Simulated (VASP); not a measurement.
# C (Cmme) in VASP: a series of runs

C is run at these levels: PBE; tasks: single point.

Everything below comes from runs of VASP 6.6.1. Logs are shortened: lines on timing, memory, paths and dates and some standing lists are left out, and cuts for length are marked.

## (1) The cell of the first run

Symmetry: Cmme, No. 67, orthorhombic system. The conventional cell has a = 2.582 Å, b = 4.272 Å, c = 8.707 Å, α = 90.00°, β = 90.00°, γ = 90.00°. C (site symmetry m) has 3 C at 1.42 to 1.47 Å within 1.9 Å.

## (2) Single point, PBE (normal strain along x +0.0467, normal strain along y +0.0000)

INCAR reads:

```
PREC = Accurate
ENCUT = 520
EDIFF = 1E-7
ISMEAR = 0
SIGMA = 0.15
LREAL = F
LASPH = T
NELM = 60
ALGO = Normal
ISIF = 2
LWAVE = F
LCHARG = F
GGA = PE
NBANDS = 16
```

KPOINTS reads:

```
Automatic mesh
0
Gamma
  18 18 6
```

POSCAR reads:

```
C
1.0
    1.2908711330     -2.1360444485      0.0000000000
    1.2908711330      2.1360444485      0.0000000000
    0.0000000000      0.0000000000      8.7070207245
C
4
Direct
    0.0833329406      0.9166670594      0.7503043452
    0.5833329406      0.4166670594      0.2496956548
    0.9166670594      0.0833329406      0.2496956548
    0.4166670594      0.5833329406      0.7503043452
```

Potentials or basis: VASP PAW PBE potentials, release 64 (C).

Run with:

```console
$ cat potpaw_PBE.64/C/POTCAR > POTCAR
$ mpirun -np 1 vasp_std > vasp.out
```

OUTCAR:

```text
PREC = Accurate
   ENCUT = 520
   EDIFF = 1E-7
   ISMEAR = 0
   LREAL = F
   LASPH = T
   NELM = 60
   ISIF = 2
   GGA = PE

 ion  position               nearest neighbor table
   1  0.083  0.917  0.750-   4 1.42   4 1.47   4 1.47
   2  0.583  0.417  0.250-   3 1.42   3 1.47   3 1.47
   3  0.917  0.083  0.250-   2 1.42   2 1.47   2 1.47
   4  0.417  0.583  0.750-   1 1.42   1 1.47   1 1.47

  LATTYP: Found a base centered orthorhombic cell.
 ALAT       =     2.5817422660
 B/A-ratio  =     1.6547309750
 C/A-ratio  =     3.3725367707

  Lattice vectors:

 A1 = (   1.2908711330,  -2.1360444485,   0.0000000000)
 A2 = (   1.2908711330,   2.1360444485,   0.0000000000)
 A3 = (   0.0000000000,   0.0000000000,   8.7070207245)

Analysis of symmetry for initial positions (statically):
=====================================================================
 Subroutine PRICEL returns:
 Original cell was already a primitive cell.

 Routine SETGRP: Setting up the symmetry group for a
 base centered orthorhombic supercell.

 Subroutine GETGRP returns: Found  8 space group operations
 (whereof  4 operations were pure point group operations)
 out of a pool of  8 trial point group operations.

The static configuration has the point symmetry C_2h.
 The point group associated with its full space group is D_2h.

Analysis of symmetry for dynamics (positions and initial velocities):
=====================================================================
 Subroutine PRICEL returns:
 Original cell was already a primitive cell.

 Routine SETGRP: Setting up the symmetry group for a
 base centered orthorhombic supercell.

 Subroutine GETGRP returns: Found  8 space group operations
 (whereof  4 operations were pure point group operations)
 out of a pool of  8 trial point group operations.

The dynamic configuration has the point symmetry C_2h.
 The point group associated with its full space group is D_2h.

 Subroutine INISYM returns: Found  8 space group operations
 (whereof  4 operations are pure point group operations),
 and found     1 'primitive' translations

----------------------------------------------------------------------------------------

                                     Primitive cell

  volume of cell :      48.0167

  direct lattice vectors                    reciprocal lattice vectors
     1.290871133 -2.136044448  0.000000000     0.387335333 -0.234077526  0.000000000
     1.290871133  2.136044448  0.000000000     0.387335333  0.234077526  0.000000000
     0.000000000  0.000000000  8.707020724     0.000000000  0.000000000  0.114849847

  length of vectors
     2.495803311  2.495803311  8.707020724     0.452571484  0.452571484  0.114849847

  position of ions in fractional coordinates (direct lattice)
     0.083332941  0.916667059  0.750304345
     0.583332941  0.416667059  0.249695655
     0.916667059  0.083332941  0.249695655
     0.416667059  0.583332941  0.750304345

  ion indices of the primitive-cell ions
   primitive index   ion index
                 1           1
                 2           2
                 3           3
                 4           4

----------------------------------------------------------------------------------------

 KPOINTS: Automatic mesh

Automatic generation of k-mesh.
 Grid dimensions read from file:
 generate k-points for:   18   18    6

 Generating k-lattice:

  Cartesian coordinates                     Fractional coordinates (reciprocal lattice)
     0.021518630 -0.013004307  0.000000000     0.055555556  0.000000000  0.000000000
     0.021518630  0.013004307  0.000000000     0.000000000  0.055555556  0.000000000
     0.000000000  0.000000000  0.019141641     0.000000000  0.000000000  0.166666667

  Length of vectors
     0.025142860  0.025142860  0.019141641

  Shift w.r.t. Gamma in fractional coordinates (k-lattice)
     0.000000000  0.000000000  0.000000000

 Subroutine IBZKPT returns following result:
 ===========================================

 Found    364 irreducible k-points:

 Following reciprocal coordinates:
            Coordinates               Weight
  0.000000  0.000000  0.000000      1.000000
  0.055556  0.000000  0.000000      4.000000
  0.111111  0.000000  0.000000      4.000000
  0.166667  0.000000  0.000000      4.000000
  0.222222  0.000000  0.000000      4.000000
  0.277778  0.000000  0.000000      4.000000
[... 16 lines left out ...]
 -0.277778  0.055556  0.000000      4.000000
 -0.222222  0.055556  0.000000      4.000000
 [... further k-points ...]
   k-points           NKPTS =    364   k-points in BZ     NKDIM =    364   number of bands    NBANDS=     16
   number of dos      NEDOS =    301   number of ions     NIONS =      4
   total plane-waves  NPLWV =  28000
   dimension x,y,z NGX =    20 NGY =   20 NGZ =   70
   dimension x,y,z NGXF=    40 NGYF=   40 NGZF=  140
   ions per type =               4
   NGX,Y,Z   is equivalent  to a cutoff of  13.32, 13.32, 13.37 a.u.
   NGXF,Y,Z  is equivalent  to a cutoff of  26.64, 26.64, 26.73 a.u.
 SYSTEM =  unknown system
   PREC   = accura    normal or accurate (medium, high low for compatibility)
   ISTART =      0    job   : 0-new  1-cont  2-samecut
   ICHARG =      2    charge: 1-file 2-atom 10-const
   ISPIN  =      1    spin polarized calculation?
   LNONCOLLINEAR =      F non collinear calculations
   LSORBIT =      F    spin-orbit coupling
   LASPH  =      T    aspherical Exc in radial PAW
   ENCUT  =  520.0 eV  38.22 Ry    6.18 a.u.   4.64  4.64 16.19*2*pi/ulx,y,z
   NELM   =     60;   NELMIN=  2; NELMDL= -5     # of ELM steps
   EDIFF  = 0.1E-06   stopping-criterion for ELM
   LREAL  =      F    real-space projection
   EDIFFG = 0.1E-05   stopping-criterion for IOM
   NSW    =      0    number of steps for IOM
   IBRION =     -1    ionic relax: 0-MD 1-quasi-New 2-CG
   NFREE  =      0    steps in history (QN), initial steepest desc. (CG)
   ISIF   =      2    stress and relaxation
   ISYM   =      2    0-nonsym 1-usesym 2-fastsym
   POTIM  = 0.5000    time-step for ionic-motion
   TEBEG  =    0.0;   TEEND  =   0.0 temperature during run
   PSTRESS=    0.0 pullay stress
   NELECT =      16.0000    total number of electrons
   NUPDOWN=      -1.0000    fix difference up-down
   EMIN   =  10.00;   EMAX   =-10.00  energy-range for DOS
   EFERMI =   0.00;   METHOD = LEGACY
   ISMEAR =     0;   SIGMA  =   0.15  broadening in eV -4-tet -1-fermi 0-gaus
   EFERMI_NEDOS =   21; number of points for ismear=-14 and -15
   IALGO  =     38    algorithm
   IMIX   =      4    mixing-type and parameters
     AMIX     =   0.40;   BMIX     =  1.00
     AMIX_MAG =   1.60;   BMIX_MAG =  1.00
  volume/ion in A,a.u.               =      12.00        81.01
  Fermi-wavevector in a.u.,A,eV,Ry     =   1.134969  2.144780 17.526400  1.288154
  Thomas-Fermi vector in A             =   2.271673
   LORBIT       =      0    0 simple, 1 ext, 2 COOP (PROOUT), +10 PAW based schemes
   GGA     = PE    functional components
   LHFCALC =     F    Hartree Fock is set to
   AEXX    =    0.0000 exact exchange contribution
   IVDW    =     0    specifies the selected vdW correction
   LEPSILON=     F    determine dielectric tensor
   LRPA    =     F    only Hartree local field effects (RPA)
 non-spin polarized calculation
 Gauss-broadening in eV      SIGMA  =   0.15
  energy-cutoff  :      520.00
  volume of cell :       48.02
 maximum number of plane-waves:      1309
   NGX =  9   NGY =  9   NGZ = 33

 number of electron      16.0000002 magnetization

 Free energy of the ion-electron system (eV)
  ---------------------------------------------------
  ext. energy  EPLUGINS =         0.00000000
  ---------------------------------------------------
  free energy    TOTEN  =       -36.68201454 eV

  energy without entropy =      -36.68190010  energy(sigma->0) =      -36.68195732

 E-fermi :   2.2754     XC(G=0):  -8.4832

 val. band max:        2.0599632535   @ k =   0.3333   0.3333   0.0000
 cond. band min:       2.4691108844   @ k =   0.3333   0.3333   0.0000
 fundamental gap:      0.4091476310
 Fermi energy:         2.2754161431

 k-point     1 :       0.0000    0.0000    0.0000
  band No.  band energies     occupation
      1     -16.6990      2.00000
      2     -16.6685      2.00000
      3      -5.0844      2.00000
      4      -4.6471      2.00000
      5      -0.8218      2.00000
      6      -0.8197      2.00000
[... 8 lines left out ...]
     15      12.5360      0.00000
     16      12.8766      0.00000

 k-point     2 :       0.0556    0.0000    0.0000
  band No.  band energies     occupation
      1     -16.6305      2.00000
      2     -16.6002      2.00000
      3      -5.0033      2.00000
      4      -4.5678      2.00000
      5      -1.1046      2.00000
      6      -1.1024      2.00000
[... 8 lines left out ...]
     15      12.6244      0.00000
     16      12.6409      0.00000

 k-point     3 :       0.1111    0.0000    0.0000
  band No.  band energies     occupation
      1     -16.4255      2.00000
      2     -16.3958      2.00000
      3      -4.7608      2.00000
      4      -4.3308      2.00000
      5      -1.9276      2.00000
      6      -1.9243      2.00000
[... 8 lines left out ...]
     15      11.9693      0.00000
     16      12.0188      0.00000

 k-point     4 :       0.1667    0.0000    0.0000
  band No.  band energies     occupation
      1     -16.0852      2.00000
      2     -16.0563      2.00000
      3      -4.3601      2.00000
      4      -3.9396      2.00000
      5      -3.0950      2.00000
      6      -3.0899      2.00000
[... 8 lines left out ...]
     15      12.3961      0.00000
     16      12.4079      0.00000
[... 324 lines left out ...]
 k-point    22 :      -0.3333    0.0556    0.0000
  band No.  band energies     occupation
      1     -14.5810      2.00000
      2     -14.5558      2.00000
      3      -6.6018      2.00000
      4      -6.5919      2.00000
      5      -3.0932      2.00000
      6      -3.0915      2.00000
[... 8 lines left out ...]
     15      14.6593      0.00000
     16      14.8830      0.00000

 k-point    23 :      -0.2778    0.0556    0.0000
  band No.  band energies     occupation
      1     -15.2509      2.00000
      2     -15.2241      2.00000
      3      -5.2124      2.00000
      4      -5.2048      2.00000
      5      -3.3885      2.00000
      6      -2.9936      2.00000
[... 8 lines left out ...]
     15      13.4264      0.00000
     16      13.4936      0.00000

 k-point    24 :      -0.2222    0.0556    0.0000
  band No.  band energies     occupation
      1     -15.7943      2.00000
      2     -15.7661      2.00000
      3      -4.0182      2.00000
      4      -3.8528      2.00000
      5      -3.8475      2.00000
      6      -3.6057      2.00000
[... 8 lines left out ...]
     15      12.1912      0.00000
     16      12.2202      0.00000

 [... further k-points ...]
[... 5 lines left out ...]
  --------------------------------------------------------------------------------------
  -------------------------------------------------------------------------------------
  Total       -9.7644392     -1.4236981     -0.0082855      0.0000000     -0.0000000      0.0000000
  in kB     -325.8105481    -47.5046086     -0.2764625      0.0000000     -0.0000000      0.0000000
  external PRESSURE =    -124.5305397 kB  Pullay stress =       0.0000000 kB

 VOLUME and BASIS-vectors are now :
 -----------------------------------------------------------------------------
  energy-cutoff  :      520.00
  volume of cell :       48.02
      direct lattice vectors                 reciprocal lattice vectors
     1.290871133 -2.136044448  0.000000000     0.387335333 -0.234077526  0.000000000
     1.290871133  2.136044448  0.000000000     0.387335333  0.234077526  0.000000000
     0.000000000  0.000000000  8.707020724     0.000000000  0.000000000  0.114849847

 POSITION                                       TOTAL-FORCE (eV/Angst)
 -----------------------------------------------------------------------------------
      1.29087      1.78004      6.53292         0.000000      0.300232     -0.000092
      1.29087     -0.35601      2.17411         0.000000      0.300232      0.000092
      1.29087     -1.78004      2.17411         0.000000     -0.300232      0.000092
      1.29087      0.35601      6.53292         0.000000     -0.300232     -0.000092
 -----------------------------------------------------------------------------------
    total drift:                                0.000000      0.000000      0.000000

  FREE ENERGIE OF THE ION-ELECTRON SYSTEM (eV)
  ---------------------------------------------------
  free  energy   TOTEN  =       -36.6820145396 eV

  energy  without entropy=      -36.6819000954  energy(sigma->0) =      -36.68195732
```

Run time: 1.7 min. Hardware: 1 thread of Intel Xeon 6975P-C (Granite Rapids), shared host; peak memory 0.32 GiB.

What came out:

| Property | Result |
| --- | --- |
| Free energy | -36.6820 eV |
| Pressure | -12.5 GPa |
| Largest force | 0.300 eV/Å |

Forces on the atoms (eV/Å):
```
C    0.000  0.300  0.000
C    0.000  0.300  0.000
C    0.000 -0.300  0.000
C    0.000 -0.300  0.000
```

Stress tensor (GPa, compression positive):
```
-32.58   0.00   0.00
  0.00  -4.75   0.00
  0.00   0.00  -0.03
```

Caveat: the cell differs from its parent crystal (normal strain along x +0.0467, normal strain along y +0.0000); the stress differs along the axes, from -33 to -0 GPa; this functional lacks dispersion, which binds layers or chains, so the pressure and a relaxed spacing across them are unreliable.

## (3) Single point, PBE (normal strain along x -0.0700, normal strain along y -0.0700)

INCAR reads:

```
SYSTEM = C
ALGO = Fast
EDIFF = 1E-6
ENCUT = 520
GGA = PE
ISIF = 2
ISMEAR = 0
LASPH = .TRUE.
LCHARG = .FALSE.
LREAL = .FALSE.
LWAVE = .FALSE.
NBANDS = 16
NELM = 80
PREC = Accurate
SIGMA = 0.15
```

KPOINTS reads:

```
k-points
0
G
  18 18 6
  0 0 0
```

Changes to POSCAR since step 2:

```diff
@@ -2,4 +2,4 @@
 1.0
-    1.2908711330     -2.1360444485      0.0000000000
-    1.2908711330      2.1360444485      0.0000000000
+    1.1469476963     -1.9865213371      0.0000000000
+    1.1469476963      1.9865213371      0.0000000000
     0.0000000000      0.0000000000      8.7070207245
```

Potentials or basis: VASP PAW PBE potentials, release 64 (C).

Run with:

```console
$ cat potpaw_PBE.64/C/POTCAR > POTCAR
$ mpirun -np 1 vasp_std > vasp.out
```

It took 3.2 min on 1 thread of Oxide Virtual Turin-like, shared host; peak memory 0.24 GiB.

Results (log left out):

```
Free energy            : -35.2720 eV
Pressure               : 63.3 GPa
Band gap on the k mesh : zero (filled and empty bands touch)
```

Stress tensor (GPa, compression positive):
```
94.88  0.00  0.00
 0.00 94.89  0.00
 0.00  0.00  0.00
```

Levels at points of the mesh, in eV from the Fermi level:
```csv
k point,band 4,band 5,band 6,band 7,band 8,band 9,band 10,band 11,band 12,band 13
"(0.00, 0.00, 0.00)",-9.01,-2.89,-2.89,-2.89,-2.89,2.22,5.32,8.98,9.84,9.84
"(0.50, 0.00, 0.00)",-14.72,-7.01,-7.01,-2.82,-2.82,1.75,1.75,9.64,9.64,11.12
"(0.50, 0.50, 0.00)",-14.72,-7.02,-7.01,-2.92,-2.71,1.57,1.94,9.63,9.65,11.01
"(0.00, 0.00, 0.50)",-9.20,-2.89,-2.89,-2.89,-2.89,3.37,3.38,9.84,9.84,9.84
"(0.50, 0.00, 0.50)",-14.72,-7.01,-7.01,-2.82,-2.82,1.74,1.74,9.64,9.64,11.99
"(0.50, 0.50, 0.50)",-14.72,-7.01,-7.01,-2.82,-2.82,1.74,1.75,9.64,9.64,12.05
```

Caveat: the cell differs from its parent crystal (normal strain along x -0.0700, normal strain along y -0.0700); the stress differs along the axes, from 0 to 95 GPa; this functional lacks dispersion, which binds layers or chains, so the pressure and a relaxed spacing across them are unreliable.
